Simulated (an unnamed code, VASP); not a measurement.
## One calculation of BaH, two programs

```xyz
8
Lattice="4.2066 0.0000 0.0000 -2.1033 3.6430 0.0000 0.0000 0.0000 13.1373" Properties=species:S:1:pos:R:3 pbc="T T T"
Ba    0.0000    0.0000    0.0000
Ba    0.0000    0.0000    6.5686
Ba    0.0000    2.4287    9.8530
Ba    2.1033    1.2143    3.2843
H     0.0000    2.4287    1.5413
H     2.1033    1.2143    8.1099
H     0.0000    2.4287    5.0273
H     2.1033    1.2143   11.5960
```

Change from the starting cell: species swapped into the TiAs type (P6_3/mmc, No. 194).

Alike in both runs: functional PBE; k mesh 6 × 6 × 2; occupations gaussian, width 0.1 eV; no spin polarisation.

The unnamed code relaxed the structure, and its values are those at the end. VASP's run is a single point on that final structure, the one shown.

|  | VASP | unnamed code |
| --- | --- | --- |
| version | VASP 6.6.1 | unnamed code |
| potentials or method | VASP PAW PBE potentials, release 64 (Ba_sv, H) | scalar-relativistic, plane waves, PAW |
| plane-wave cutoff (eV) | 520 | 420 |
| valence electrons in the cell | 44 | 44 |

VASP gave:

```
gap on the k mesh at the Fermi level (eV) : none
pressure (GPa)                            : 0.4
```

Task: Which values does the unnamed code return?

Result: gap on the k mesh at the Fermi level (eV): none; pressure (GPa): 0.1.

A gap of «none» marks a metal or a gap that the smearing closes. The functional is the same, so the differences come from potentials, cutoffs and numerics.

Neither program's run includes spin-orbit coupling.

How long it took:

- unnamed code: 22 s of wall time on 1 thread of an AMD EPYC 7B13 (Zen 3), started by `dft run input.yaml --threads 1 --pin off --max-ram 2048MiB --backend cpu --events-out ev --progress --plain --runs-dir out`.

Each time is that of a single run on a shared host, so it is rough. The unnamed code's time covers its whole relaxation, of 6 steps. The unnamed code was a development build. These times show the scale of the cost.
